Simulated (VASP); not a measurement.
# ZrB (Fm-3m) in VASP: single point with PBE

Aim: the single point of ZrB with PBE.

All numbers are computed with VASP 6.6.1; they aren't measurements. Logs are shortened: lines on timing, memory, paths and dates and some standing lists are left out, and cuts for length are marked.

**1. The cell of the first run**

Symmetry: Fm-3m, No. 225, cubic system. Conventional cell: a = 4.880 Å, b = 4.880 Å, c = 4.880 Å, α = 90.00°, β = 90.00°, γ = 90.00°. Within 3.2 Å of Zr (site symmetry m-3m) lie 6 B at 2.44 Å. Within 3.2 Å of B (site symmetry m-3m) lie 6 Zr at 2.44 Å.

**2. Single point, PBE**

File INCAR:

```
PREC = Accurate
ENCUT = 500
EDIFF = 1E-6
ISMEAR = 1
SIGMA = 0.05
LREAL = False
LASPH = True
NELM = 120
ALGO = Normal
ISIF = 2
LWAVE = False
LCHARG = False
GGA = PE
NBANDS = 14
GGA_COMPAT = False
```

File KPOINTS:

```
Automatic mesh
0
Gamma
  9 9 9
```

File POSCAR:

```
ZrB
1.0
    0.0000000000      2.4400171974      2.4400171974
    2.4400171974      0.0000000000      2.4400171974
    2.4400171974      2.4400171974      0.0000000000
Zr B
1 1
Direct
    0.0000000000      0.0000000000      0.0000000000
    0.5000000000      0.5000000000      0.5000000000
```

Potentials or basis: VASP PAW PBE potentials, release 64 (Zr_sv, B).

Launch:

```
> cat potpaw_PBE.64/Zr_sv/POTCAR potpaw_PBE.64/B/POTCAR > POTCAR
> mpirun -np 1 vasp_std > vasp.out
```

OUTCAR:

```text
PREC = Accurate
   ENCUT = 500
   EDIFF = 1E-6
   ISMEAR = 1
   LREAL = False
   LASPH = True
   NELM = 120
   ISIF = 2
   GGA = PE

 ion  position               nearest neighbor table
   1  0.000  0.000  0.000-   2 2.44   2 2.44   2 2.44   2 2.44   2 2.44   2 2.44
   2  0.500  0.500  0.500-   1 2.44   1 2.44   1 2.44   1 2.44   1 2.44   1 2.44

  LATTYP: Found a face centered cubic cell.
 ALAT       =     4.8800343948

  Lattice vectors:

 A1 = (   0.0000000000,   2.4400171974,   2.4400171974)
 A2 = (   2.4400171974,   0.0000000000,   2.4400171974)
 A3 = (   2.4400171974,   2.4400171974,   0.0000000000)

Analysis of symmetry for initial positions (statically):
=====================================================================
 Subroutine PRICEL returns:
 Original cell was already a primitive cell.

 Routine SETGRP: Setting up the symmetry group for a
 face centered cubic supercell.

 Subroutine GETGRP returns: Found 48 space group operations
 (whereof 48 operations were pure point group operations)
 out of a pool of 48 trial point group operations.

The static configuration has the point symmetry O_h .

Analysis of symmetry for dynamics (positions and initial velocities):
=====================================================================
 Subroutine PRICEL returns:
 Original cell was already a primitive cell.

 Routine SETGRP: Setting up the symmetry group for a
 face centered cubic supercell.

 Subroutine GETGRP returns: Found 48 space group operations
 (whereof 48 operations were pure point group operations)
 out of a pool of 48 trial point group operations.

The dynamic configuration has the point symmetry O_h .

 Subroutine INISYM returns: Found 48 space group operations
 (whereof 48 operations are pure point group operations),
 and found     1 'primitive' translations

----------------------------------------------------------------------------------------

                                     Primitive cell

  volume of cell :      29.0542

  direct lattice vectors                    reciprocal lattice vectors
     0.000000000  2.440017197  2.440017197    -0.204916589  0.204916589  0.204916589
     2.440017197  0.000000000  2.440017197     0.204916589 -0.204916589  0.204916589
     2.440017197  2.440017197  0.000000000     0.204916589  0.204916589 -0.204916589

  length of vectors
     3.450705413  3.450705413  3.450705413     0.354925943  0.354925943  0.354925943

  position of ions in fractional coordinates (direct lattice)
     0.000000000  0.000000000  0.000000000
     0.500000000  0.500000000  0.500000000

  ion indices of the primitive-cell ions
   primitive index   ion index
                 1           1
                 2           2

----------------------------------------------------------------------------------------

 KPOINTS: Automatic mesh

Automatic generation of k-mesh.
 Grid dimensions read from file:
 generate k-points for:    9    9    9

 Generating k-lattice:

  Cartesian coordinates                     Fractional coordinates (reciprocal lattice)
    -0.022768510  0.022768510  0.022768510     0.111111111  0.000000000  0.000000000
     0.022768510 -0.022768510  0.022768510     0.000000000  0.111111111  0.000000000
     0.022768510  0.022768510 -0.022768510     0.000000000  0.000000000  0.111111111

  Length of vectors
     0.039436216  0.039436216  0.039436216

  Shift w.r.t. Gamma in fractional coordinates (k-lattice)
     0.000000000  0.000000000  0.000000000

 Subroutine IBZKPT returns following result:
 ===========================================

 Found     35 irreducible k-points:

 Following reciprocal coordinates:
            Coordinates               Weight
  0.000000  0.000000  0.000000      1.000000
  0.111111  0.000000  0.000000      8.000000
  0.222222  0.000000  0.000000      8.000000
  0.333333  0.000000  0.000000      8.000000
  0.444444  0.000000  0.000000      8.000000
  0.111111  0.111111  0.000000      6.000000
[... 16 lines left out ...]
 -0.333333  0.333333  0.000000     12.000000
  0.444444  0.444444  0.000000      6.000000
 [... further k-points ...]
   k-points           NKPTS =     35   k-points in BZ     NKDIM =     35   number of bands    NBANDS=     14
   number of dos      NEDOS =    301   number of ions     NIONS =      2
   total plane-waves  NPLWV =  21952
   dimension x,y,z NGX =    28 NGY =   28 NGZ =   28
   dimension x,y,z NGXF=    56 NGYF=   56 NGZF=   56
   ions per type =               1   1
   NGX,Y,Z   is equivalent  to a cutoff of  13.49, 13.49, 13.49 a.u.
   NGXF,Y,Z  is equivalent  to a cutoff of  26.98, 26.98, 26.98 a.u.
 SYSTEM =  unknown system
   PREC   = accura    normal or accurate (medium, high low for compatibility)
   ISTART =      0    job   : 0-new  1-cont  2-samecut
   ICHARG =      2    charge: 1-file 2-atom 10-const
   ISPIN  =      1    spin polarized calculation?
   LNONCOLLINEAR =      F non collinear calculations
   LSORBIT =      F    spin-orbit coupling
   LASPH  =      T    aspherical Exc in radial PAW
   ENCUT  =  500.0 eV  36.75 Ry    6.06 a.u.   6.29  6.29  6.29*2*pi/ulx,y,z
   NELM   =    120;   NELMIN=  2; NELMDL= -5     # of ELM steps
   EDIFF  = 0.1E-05   stopping-criterion for ELM
   LREAL  =      F    real-space projection
   EDIFFG = 0.1E-04   stopping-criterion for IOM
   NSW    =      0    number of steps for IOM
   IBRION =     -1    ionic relax: 0-MD 1-quasi-New 2-CG
   NFREE  =      0    steps in history (QN), initial steepest desc. (CG)
   ISIF   =      2    stress and relaxation
   ISYM   =      2    0-nonsym 1-usesym 2-fastsym
   POTIM  = 0.5000    time-step for ionic-motion
   TEBEG  =    0.0;   TEEND  =   0.0 temperature during run
   PSTRESS=    0.0 pullay stress
   NELECT =      15.0000    total number of electrons
   NUPDOWN=      -1.0000    fix difference up-down
   EMIN   =  10.00;   EMAX   =-10.00  energy-range for DOS
   EFERMI =   0.00;   METHOD = LEGACY
   ISMEAR =     1;   SIGMA  =   0.05  broadening in eV -4-tet -1-fermi 0-gaus
   EFERMI_NEDOS =   21; number of points for ismear=-14 and -15
   IALGO  =     38    algorithm
   IMIX   =      4    mixing-type and parameters
     AMIX     =   0.40;   BMIX     =  1.00
     AMIX_MAG =   1.60;   BMIX_MAG =  1.00
  volume/ion in A,a.u.               =      14.53        98.03
  Fermi-wavevector in a.u.,A,eV,Ry     =   1.313315  2.481806 23.467292  1.724797
  Thomas-Fermi vector in A             =   2.443647
   LORBIT       =      0    0 simple, 1 ext, 2 COOP (PROOUT), +10 PAW based schemes
   GGA     = PE    functional components
   LHFCALC =     F    Hartree Fock is set to
   AEXX    =    0.0000 exact exchange contribution
   IVDW    =     0    specifies the selected vdW correction
   LEPSILON=     F    determine dielectric tensor
   LRPA    =     F    only Hartree local field effects (RPA)
 non-spin polarized calculation
 Methfessel and Paxton  Order N= 1 SIGMA  =   0.05
  energy-cutoff  :      500.00
  volume of cell :       29.05
 maximum number of plane-waves:       751
 NGX is ok and might be reduce to    28

 number of electron      15.0000000 magnetization

 Free energy of the ion-electron system (eV)
  ---------------------------------------------------
  ext. energy  EPLUGINS =         0.00000000
  ---------------------------------------------------
  free energy    TOTEN  =       -16.00247605 eV

  energy without entropy =      -16.00263449  energy(sigma->0) =      -16.00252886

 E-fermi :   7.5079     XC(G=0): -11.5437

 val. band max:        7.4608610036   @ k =  -0.3333   0.4444   0.1111
 cond. band min:       7.5213184354   @ k =   0.3333   0.1111   0.0000
 fundamental gap:      0.0604574318
 Fermi energy:         7.5078987192

 k-point     1 :       0.0000    0.0000    0.0000
  band No.  band energies     occupation
      1     -39.8347      2.00000
      2     -17.6549      2.00000
      3     -17.6549      2.00000
      4     -17.6549      2.00000
      5      -0.4842      2.00000
      6       9.3494      0.00000
      7       9.3494      0.00000
      8       9.3494      0.00000
      9      10.7741      0.00000
     10      10.7741      0.00000
     11      11.0453      0.00000
     12      11.0453      0.00000
     13      11.0453      0.00000
     14      18.3106      0.00000

 k-point     2 :       0.1111    0.0000    0.0000
  band No.  band energies     occupation
      1     -39.8276      2.00000
      2     -17.7247      2.00000
      3     -17.6619      2.00000
      4     -17.6619      2.00000
      5      -0.2070      2.00000
      6       8.5326      0.00000
      7       8.9596      0.00000
      8       8.9596      0.00000
      9       9.9117      0.00000
     10       9.9117      0.00000
     11      11.3802      0.00000
     12      12.8518      0.00000
     13      12.8518      0.00000
     14      18.9553      0.00000

 k-point     3 :       0.2222    0.0000    0.0000
  band No.  band energies     occupation
      1     -39.8093      2.00000
      2     -17.8972      2.00000
      3     -17.6797      2.00000
      4     -17.6797      2.00000
      5       0.5626      2.00000
      6       7.0948      2.00000
      7       7.7777     -0.00000
      8       7.7777     -0.00000
      9      10.5044      0.00000
     10      10.5044      0.00000
     11      11.7978      0.00000
     12      15.0118      0.00000
     13      15.0118      0.00000
     14      19.2756      0.00000
[... 324 lines left out ...]
 k-point    23 :      -0.3333    0.3333    0.0000
  band No.  band energies     occupation
      1     -39.7573      2.00000
      2     -18.0334      2.00000
      3     -18.0199      2.00000
      4     -17.7754      2.00000
      5       2.4691      2.00000
      6       5.3283      2.00000
      7       6.5467      2.00000
      8       7.2446      2.00000
      9      11.2308      0.00000
     10      12.2672      0.00000
     11      13.8181      0.00000
     12      15.4140      0.00000
     13      16.8909      0.00000
     14      19.8125      0.00000

 k-point    24 :       0.4444    0.4444    0.0000
  band No.  band energies     occupation
      1     -39.7546      2.00000
      2     -18.1525      2.00000
      3     -17.8485      2.00000
      4     -17.8485      2.00000
      5       1.4709      2.00000
      6       6.6389      2.00000
      7       6.8442      2.00000
      8       9.5840      0.00000
      9       9.5840      0.00000
     10      12.1631      0.00000
     11      13.5016      0.00000
     12      13.5016      0.00000
     13      16.7034      0.00000
     14      18.6447      0.00000

 [... further k-points ...]

------------------------ aborting loop because EDIFF is reached ----------------------------------------

  FORCE on cell =-STRESS in cart. coord.  units (eV):
  Direction    XX          YY          ZZ          XY          YZ          ZX
  --------------------------------------------------------------------------------------
  -------------------------------------------------------------------------------------
  Total        0.4773453      0.4773453      0.4773453      0.0000000      0.0000000     -0.0000000
  in kB       26.3229489     26.3229489     26.3229489      0.0000000      0.0000000     -0.0000000
  external PRESSURE =      26.3229489 kB  Pullay stress =       0.0000000 kB

 VOLUME and BASIS-vectors are now :
 -----------------------------------------------------------------------------
  energy-cutoff  :      500.00
  volume of cell :       29.05
      direct lattice vectors                 reciprocal lattice vectors
     0.000000000  2.440017197  2.440017197    -0.204916589  0.204916589  0.204916589
     2.440017197  0.000000000  2.440017197     0.204916589 -0.204916589  0.204916589
     2.440017197  2.440017197  0.000000000     0.204916589  0.204916589 -0.204916589

 POSITION                                       TOTAL-FORCE (eV/Angst)
 -----------------------------------------------------------------------------------
      0.00000      0.00000      0.00000         0.000000      0.000000      0.000000
      2.44002      2.44002      2.44002        -0.000000     -0.000000     -0.000000
 -----------------------------------------------------------------------------------
    total drift:                               -0.000000      0.000000      0.000000

  FREE ENERGIE OF THE ION-ELECTRON SYSTEM (eV)
  ---------------------------------------------------
  free  energy   TOTEN  =       -16.0024760524 eV

  energy  without entropy=      -16.0026344878  energy(sigma->0) =      -16.00252886
```

Run time: 20 s. Hardware: 1 thread of Intel Xeon 8481C, shared host; peak memory 0.16 GiB.

What came out:

| Item | Value |
| --- | --- |
| Free energy | -16.0025 eV |
| Pressure | 2.6 GPa |
| Band gap on the k mesh | zero (an odd number of electrons rules out a gap without spin polarisation) |

Caveat: an odd number of electrons without spin polarisation forces a metal; a magnetic or distorted state may lie lower.

The gap in the log of VASP goes by the Fermi energy; the results here count the filled bands.